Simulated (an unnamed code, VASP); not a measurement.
## Ca in VASP and in the unnamed code

File INCAR:

```
SYSTEM = Ca
PREC = Accurate ; ENCUT = 500
EDIFF = 1E-6 ; ISMEAR = 0
SIGMA = 0.05 ; LREAL = .False.
LASPH = .True. ; NELM = 120
ALGO = Normal ; ISIF = 2
LWAVE = .False. ; LCHARG = .False.
GGA = PE ; NBANDS = 11
GGA_COMPAT = .False.
```

File KPOINTS:

```
Automatic mesh
0
Gamma
  14 14 14
  0 0 0
```

POSCAR

```
Ca
1.0
   -2.1928819642      2.1928819642      2.1928819642
    2.1928819642     -2.1928819642      2.1928819642
    2.1928819642      2.1928819642     -2.1928819642
Ca
1
Direct
    0.0000000000      0.0000000000      0.0000000000
```

Input for the unnamed code:

```yaml
crystal:
  lattice:
    - [-2.1928819642, 2.1928819642, 2.1928819642]
    - [2.1928819642, -2.1928819642, 2.1928819642]
    - [2.1928819642, 2.1928819642, -2.1928819642]
  atoms:
    - { symbol: Ca, position: [0.0, 0.0, 0.0] }
basis:
  ecutwfc: 420
  ecutrho_ratio: 4
kpoints:
  mp_grid: { grid: [14, 14, 14] }
hamiltonian:
  xc: pbe
scf:
  occupations: { method: gaussian, width: 0.05 }
output:
  forces: true
  stress: true
  eigenvalues: true
```

Alike in both runs: task single point; functional PBE; k mesh 14 × 14 × 14; occupations gaussian, width 0.05 eV; no spin polarisation.

|  | VASP | unnamed code |
| --- | --- | --- |
| version | VASP 6.6.1 | unnamed code |
| potentials or method | VASP PAW PBE potentials, release 64 (Ca_sv) | scalar-relativistic, plane waves, PAW |
| plane-wave cutoff (eV) | 500 | 420 |
| valence electrons in the cell | 10 | 10 |

|  | VASP | unnamed code | unnamed code less VASP |
| --- | --- | --- | --- |
| gap on the k mesh at the Fermi level (eV) | none | none | - |
| pressure (GPa) | 0.0 | 0.0 | -0.01 |

A gap of «none» marks a metal or a gap that the smearing closes. The functional is the same, so the differences come from potentials, cutoffs and numerics.
